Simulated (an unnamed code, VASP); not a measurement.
CdS: VASP beside the unnamed code

File POSCAR:

```
CdS
1.0
    4.3870120177      0.0000000000      0.0000000000
   -2.1935060089      3.6066677939      0.0000000000
    0.0000000000      0.0000000000      6.7659754197
Cd S
2 2
Direct
    0.3332805047      0.6665610095     -0.0036684732
    0.6667194953      0.3334389905      0.4963315268
    0.3260141798      0.6520283597      0.3786684732
    0.6739858202      0.3479716403      0.8786684732
```

The input INCAR.step1:

```
ALGO = Normal
EDIFF = 1E-4
ENCUT = 520
GGA = PE
ISMEAR = 0
LASPH = T
LCHARG = F
LREAL = F
LWAVE = T
NBANDS = 26
NELM = 80
PREC = Accurate
SIGMA = 0.01
```

File INCAR.step2:

```
ALGO = Normal
EDIFF = 1E-6
ENCUT = 520
ISIF = 2
ISMEAR = 0
ISTART = 1
LASPH = T
LCHARG = F
LMIXTAU = T
LREAL = F
LWAVE = F
METAGGA = R2SCAN
NBANDS = 26
NELM = 80
PREC = Accurate
SIGMA = 0.01
```

File KPOINTS:

```
k-points
0
Gamma
  12 12 4
```

Input for the unnamed code:

```yaml
crystal:
  lattice:
    - [4.3870120177, 0.0, 0.0]
    - [-2.1935060089, 3.6066677939, 0.0]
    - [0.0, 0.0, 6.7659754197]
  atoms:
    - { symbol: Cd, position: [0.3332805047, 0.6665610095, -0.0036684732] }
    - { symbol: Cd, position: [0.6667194953, 0.3334389905, 0.4963315268] }
    - { symbol: S, position: [0.3260141798, 0.6520283597, 0.3786684732] }
    - { symbol: S, position: [0.6739858202, 0.3479716403, 0.8786684732] }
kpoints:
  mp_grid: { grid: [12, 12, 4] }
  band_path:
    path:
      - [0.0, 0.0, 0.0]
      - [0.5, 0.0, 0.0]
      - [0.3333333333, 0.3333333333, 0.0]
      - [0.0, 0.0, 0.5]
      - [0.5, 0.0, 0.5]
      - [0.3333333333, 0.3333333333, 0.5]
    npoints: 1
hamiltonian:
  xc: r2scan
scf:
  occupations: { method: fixed }
  n_extra_bands: 5
output:
  forces: true
  stress: true
  eigenvalues: true
```

Change from the starting cell: uniaxial_x strain +5.3%.

Alike in both runs: task single point; functional r2SCAN; k mesh 12 × 12 × 4; no spin polarisation.

|  | VASP | unnamed code |
| --- | --- | --- |
| version | VASP 6.6.1 | unnamed code |
| potentials or method | VASP PAW PBE potentials, release 64 (Cd, S) | plane waves, PAW |
| plane-wave cutoff (eV) | 520 | 500 |
| occupations | gaussian, width 0.01 eV | fixed |
| valence electrons in the cell | 36 | 52 |

The unnamed code gave:

```
gap on the k mesh at the Fermi level (eV)                     : 1.46
pressure (GPa)                                                : -2.9
traceless stress, the component that is largest in VASP (GPa) : -1.31
```

Question: Which values does VASP return?

Answer: gap on the k mesh at the Fermi level (eV): 1.45; pressure (GPa): -2.6; traceless stress, the component that is largest in VASP (GPa): -1.32.

VASP's potentials were made for PBE, not for r2SCAN. VASP's potentials hold 36 valence electrons a cell and the unnamed code's 52, so a difference there can come from the potentials and not from the codes.

Cost of the runs:

|  | VASP | unnamed code |
| --- | --- | --- |
| wall time | not given | 42 s |
| run on | 1 core | 4 threads |
| processor | Intel Xeon Platinum 8488C (Sapphire Rapids) | Intel Xeon at 2.5 GHz (Skylake/Cascade Lake) |
| launch command | `mpirun -np 1 vasp_std > vasp.out` | `dft run input.yaml --threads 4 --pin off --max-ram 4608MiB --backend cpu --events-out ev --progress --plain --runs-dir out` |

Each run was timed once on a host shared with other jobs, which can slow it. A time includes anything else that the run computed. The unnamed code was a development build.
